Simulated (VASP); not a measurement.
Write the native input for VASP 6.6.1 that does the following.

- Task: single point
- Functional: LDA
- Potentials or basis: VASP PAW LDA potentials, release 64 (In_d, Se)
- Cutoff: 500 eV
- k mesh: 5 × 5 × 1
- Occupations: gaussian, width 0.01 eV
- Spin: no spin polarisation
- Dipole correction: no
- Further INCAR settings: ALGO = Normal; EDIFF = 1e-06; NBANDS = 48

The structure of InSe lies in POSCAR:

```
InSe
1.0
    4.0473290000      0.0000000000      0.0000000000
   -2.0236650000      3.5050900000      0.0000000000
    0.0000000000      0.0000000000     18.0520650000
In Se
4 4
Direct
    0.0000000000      0.0000000000      0.5773940000
    0.0000000000      0.0000000000      0.4226060000
    0.3333330000      0.6666670000      0.9226100000
    0.3333330000      0.6666670000      0.0773900000
    0.6666670000      0.3333330000      0.8530000000
    0.6666670000      0.3333330000      0.1470000000
    0.3333330000      0.6666670000      0.6470160000
    0.3333330000      0.6666670000      0.3529840000
```

One way to write it, as run:

INCAR

```
PREC = Accurate ; ENCUT = 500
EDIFF = 1E-6 ; ISMEAR = 0
SIGMA = 0.01 ; LREAL = False
LASPH = True ; NELM = 120
ALGO = Normal ; ISIF = 2
LWAVE = False ; LCHARG = False
NBANDS = 48 ; GGA_COMPAT = False
```

KPOINTS

```
regular mesh
0
Gamma
  5 5 1
```

Potentials or basis: VASP PAW LDA potentials, release 64 (In_d, Se).

The run is started by

```sh
$ cat potpaw_LDA.64/In_d/POTCAR potpaw_LDA.64/Se/POTCAR > POTCAR
$ mpirun -np 1 vasp_std > vasp.out
```

Results of the run:

```yaml
Pressure: -2.1 GPa
Largest_force: 0.129 eV/Å
Band_gap_on_the_k_mesh: 0.51 eV
```

Caveat: spin-orbit coupling is left out, which moves the levels of the heavy elements.

Wall time 57 s on 1 thread of Intel Xeon 8481C, with other jobs on the host, peak memory 0.29 GiB.
